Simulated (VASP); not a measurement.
# ZnCd2Se3 (I-4m2) in VASP: single point with PBE

Aim: the single point of ZnCd2Se3 with PBE.

All numbers are computed with VASP 6.6.1; they aren't measurements. Logs are shortened: lines on timing, memory, paths and dates and some standing lists are left out, and cuts for length are marked.

## Step 1: The cell of the first run

The structure is tetragonal, space group I-4m2 (No. 119). Conventional cell: a = 4.210 Å, b = 4.210 Å, c = 18.098 Å, α = 90.00°, β = 90.00°, γ = 90.00°. Zn (site symmetry -4m2) has 4 Se at 2.49 Å within 3.3 Å. Cd (site symmetry 2mm) has 4 Se at 2.64 to 2.65 Å within 3.5 Å. Within 3.3 Å of Se (site symmetry 2mm) lie 2 Zn at 2.49 Å and 2 Cd at 2.65 Å. Within 3.5 Å of Se (site symmetry -4m2) lie 4 Cd at 2.64 Å.

## Step 2: Single point, PBE (26.73 Å³/atom)

The input, INCAR:

```
SYSTEM = ZnCd2Se3
ALGO = Normal
EDIFF = 1E-6
ENCUT = 520
GGA = PE
ISIF = 2
ISMEAR = 0
LASPH = .TRUE.
LCHARG = .FALSE.
LREAL = .FALSE.
LWAVE = .FALSE.
NBANDS = 36
NELM = 100
PREC = Accurate
SIGMA = 0.02
```

The input, KPOINTS:

```
k-points
0
G
  10 10 10
  0 0 0
```

The input, POSCAR:

```
ZnCd2Se3
1.0
   -2.1047640312      2.1047640312      9.0490738272
    2.1047640312     -2.1047640312      9.0490738272
    2.1047640312      2.1047640312     -9.0490738272
Zn Cd Se
1 2 3
Direct
    0.5000000000      0.5000000000      0.0000000000
    0.8381538743      0.8381538743      0.0000000000
    0.1618461257      0.1618461257      0.0000000000
    0.4267298923      0.9267298923      0.5000000000
    0.0732701077      0.5732701077      0.5000000000
    0.7500000000      0.2500000000      0.5000000000
```

Potentials or basis: VASP PAW PBE potentials, release 64 (Zn, Cd, Se).

On the command line:

```bash
> cat potpaw_PBE.64/Zn/POTCAR potpaw_PBE.64/Cd/POTCAR potpaw_PBE.64/Se/POTCAR > POTCAR
> mpirun -np 1 vasp_std > vasp.out
```

OUTCAR:

```text
SYSTEM = ZnCd2Se3
   EDIFF = 1E-6
   ENCUT = 520
   GGA = PE
   ISIF = 2
   ISMEAR = 0
   LASPH = .TRUE.
   LREAL = .FALSE.
   NELM = 100
   PREC = Accurate

 ion  position               nearest neighbor table
   1  0.500  0.500  0.000-   5 2.49   4 2.49   5 2.49   4 2.49
   2  0.838  0.838  0.000-   6 2.64   6 2.64   4 2.65   4 2.65
   3  0.162  0.162  0.000-   6 2.64   6 2.64   5 2.65   5 2.65
   4  0.427  0.927  0.500-   1 2.49   1 2.49   2 2.65   2 2.65
   5  0.073  0.573  0.500-   1 2.49   1 2.49   3 2.65   3 2.65
   6  0.750  0.250  0.500-   2 2.64   3 2.64   2 2.64   3 2.64

  LATTYP: Found a body centered tetragonal cell.
 ALAT       =     4.2095280624
 C/A-ratio  =     4.2993293752

  Lattice vectors:

 A1 = (  -2.1047640312,   2.1047640312,   9.0490738272)
 A2 = (   2.1047640312,  -2.1047640312,   9.0490738272)
 A3 = (   2.1047640312,   2.1047640312,  -9.0490738272)

Analysis of symmetry for initial positions (statically):
=====================================================================
 Subroutine PRICEL returns:
 Original cell was already a primitive cell.

 Routine SETGRP: Setting up the symmetry group for a
 body centered tetragonal supercell.

 Subroutine GETGRP returns: Found  8 space group operations
 (whereof  8 operations were pure point group operations)
 out of a pool of 16 trial point group operations.

The static configuration has the point symmetry D_2d.

Analysis of symmetry for dynamics (positions and initial velocities):
=====================================================================
 Subroutine PRICEL returns:
 Original cell was already a primitive cell.

 Routine SETGRP: Setting up the symmetry group for a
 body centered tetragonal supercell.

 Subroutine GETGRP returns: Found  8 space group operations
 (whereof  8 operations were pure point group operations)
 out of a pool of 16 trial point group operations.

The dynamic configuration has the point symmetry D_2d.

 Subroutine INISYM returns: Found  8 space group operations
 (whereof  8 operations are pure point group operations),
 and found     1 'primitive' translations

----------------------------------------------------------------------------------------

                                     Primitive cell

  volume of cell :     160.3507

  direct lattice vectors                    reciprocal lattice vectors
[... 91 lines left out ...]
   LSORBIT =      F    spin-orbit coupling
   LASPH  =      T    aspherical Exc in radial PAW
   ENCUT  =  520.0 eV  38.22 Ry    6.18 a.u.  17.71 17.71 17.71*2*pi/ulx,y,z
   NELM   =    100;   NELMIN=  2; NELMDL= -5     # of ELM steps
   EDIFF  = 0.1E-05   stopping-criterion for ELM
   LREAL  =      F    real-space projection
   EDIFFG = 0.1E-04   stopping-criterion for IOM
   NSW    =      0    number of steps for IOM
   IBRION =     -1    ionic relax: 0-MD 1-quasi-New 2-CG
   NFREE  =      0    steps in history (QN), initial steepest desc. (CG)
   ISIF   =      2    stress and relaxation
   ISYM   =      2    0-nonsym 1-usesym 2-fastsym
   POTIM  = 0.5000    time-step for ionic-motion
   TEBEG  =    0.0;   TEEND  =   0.0 temperature during run
   PSTRESS=    0.0 pullay stress
   NELECT =      54.0000    total number of electrons
   NUPDOWN=      -1.0000    fix difference up-down
   EMIN   =  10.00;   EMAX   =-10.00  energy-range for DOS
   EFERMI =   0.00;   METHOD = LEGACY
   ISMEAR =     0;   SIGMA  =   0.02  broadening in eV -4-tet -1-fermi 0-gaus
   EFERMI_NEDOS =   21; number of points for ismear=-14 and -15
   IALGO  =     38    algorithm
   IMIX   =      4    mixing-type and parameters
     AMIX     =   0.40;   BMIX     =  1.00
     AMIX_MAG =   1.60;   BMIX_MAG =  1.00
  volume/ion in A,a.u.               =      26.73       180.35
  Fermi-wavevector in a.u.,A,eV,Ry     =   1.138979  2.152358 17.650477  1.297273
  Thomas-Fermi vector in A             =   2.275683
   LORBIT       =      0    0 simple, 1 ext, 2 COOP (PROOUT), +10 PAW based schemes
   GGA     = PE    functional components
   LHFCALC =     F    Hartree Fock is set to
   AEXX    =    0.0000 exact exchange contribution
   IVDW    =     0    specifies the selected vdW correction
   LEPSILON=     F    determine dielectric tensor
   LRPA    =     F    only Hartree local field effects (RPA)
 non-spin polarized calculation
 Gauss-broadening in eV      SIGMA  =   0.02
  energy-cutoff  :      520.00
  volume of cell :      160.35
 maximum number of plane-waves:      4344
   NGX = 35   NGY = 35   NGZ = 35

 number of electron      54.0000005 magnetization

 Free energy of the ion-electron system (eV)
  ---------------------------------------------------
  ext. energy  EPLUGINS =         0.00000000
  ---------------------------------------------------
  free energy    TOTEN  =       -16.92621668 eV

  energy without entropy =      -16.92621668  energy(sigma->0) =      -16.92621668

 E-fermi :   1.1857     XC(G=0):  -8.9544

 val. band max:        1.0502503326   @ k =   0.0000   0.0000   0.0000
 cond. band min:       1.7372401511   @ k =   0.0000   0.0000   0.0000
 fundamental gap:      0.6869898184
 Fermi energy:         1.1857300649

 k-point     1 :       0.0000    0.0000    0.0000
  band No.  band energies     occupation
      1     -11.7192      2.00000
      2     -11.2425      2.00000
      3     -11.1245      2.00000
      4      -6.8224      2.00000
      5      -6.8224      2.00000
      6      -6.8042      2.00000
[... 925 lines left out ...]
     35       7.9544      0.00000
     36       8.6358      0.00000

 [... further k-points ...]
[... 5 lines left out ...]
  --------------------------------------------------------------------------------------
  -------------------------------------------------------------------------------------
  Total        1.8443259      1.8443259      1.8780977      0.0000000     -0.0000000     -0.0000000
  in kB       18.4279612     18.4279612     18.7653997      0.0000000     -0.0000000     -0.0000000
  external PRESSURE =      18.5404407 kB  Pullay stress =       0.0000000 kB

 VOLUME and BASIS-vectors are now :
 -----------------------------------------------------------------------------
  energy-cutoff  :      520.00
  volume of cell :      160.35
      direct lattice vectors                 reciprocal lattice vectors
    -2.104764031  2.104764031  9.049073827     0.000000000  0.237556321  0.055254273
     2.104764031 -2.104764031  9.049073827     0.237556321  0.000000000  0.055254273
     2.104764031  2.104764031 -9.049073827     0.237556321  0.237556321  0.000000000

 POSITION                                       TOTAL-FORCE (eV/Angst)
 -----------------------------------------------------------------------------------
      0.00000      0.00000      9.04907        -0.000000      0.000000      0.000000
      0.00000      0.00000     15.16903        -0.000000      0.000000     -0.000974
      0.00000      0.00000      2.92912        -0.000000      0.000000      0.000974
      2.10476      0.00000      7.72302         0.000000     -0.000000      0.012011
      2.10476      0.00000      1.32605         0.000000     -0.000000     -0.012011
      0.00000      2.10476      4.52454        -0.000000      0.000000      0.000000
 -----------------------------------------------------------------------------------
    total drift:                               -0.000001      0.000001      0.000000

  FREE ENERGIE OF THE ION-ELECTRON SYSTEM (eV)
  ---------------------------------------------------
  free  energy   TOTEN  =       -16.9262166839 eV

  energy  without entropy=      -16.9262166839  energy(sigma->0) =      -16.92621668
```

stdout:

```text
POSCAR found type information on POSCAR ZnCdSe
 POSCAR found :  3 types and       6 ions
 scaLAPACK will be used
 LDA part: xc-table for (Slater+PW92), standard interpolation
 POSCAR, INCAR and KPOINTS ok, starting setup
 FFT: planning ... GRIDC
 FFT: planning ... GRID_SOFT
 FFT: planning ... GRID
 WAVECAR not read
 entering main loop
```

Run time: 56 min. Hardware: 1 thread of Intel Xeon 8259CL, shared host; peak memory 1.1 GiB.

What came out:

```
Free energy            : -16.9262 eV
Pressure               : 1.9 GPa
Largest force          : 0.012 eV/Å
Band gap on the k mesh : 0.69 eV
```

Forces in eV/Å, atoms in the order of the input:
```
Zn   0.000  0.000  0.000
Cd   0.000  0.000 -0.001
Cd   0.000  0.000  0.001
Se   0.000  0.000  0.012
Se   0.000  0.000 -0.012
Se   0.000  0.000  0.000
```

Caveat: semilocal functionals underestimate gaps, and a narrow one can read as zero. A k mesh can miss the band edges.
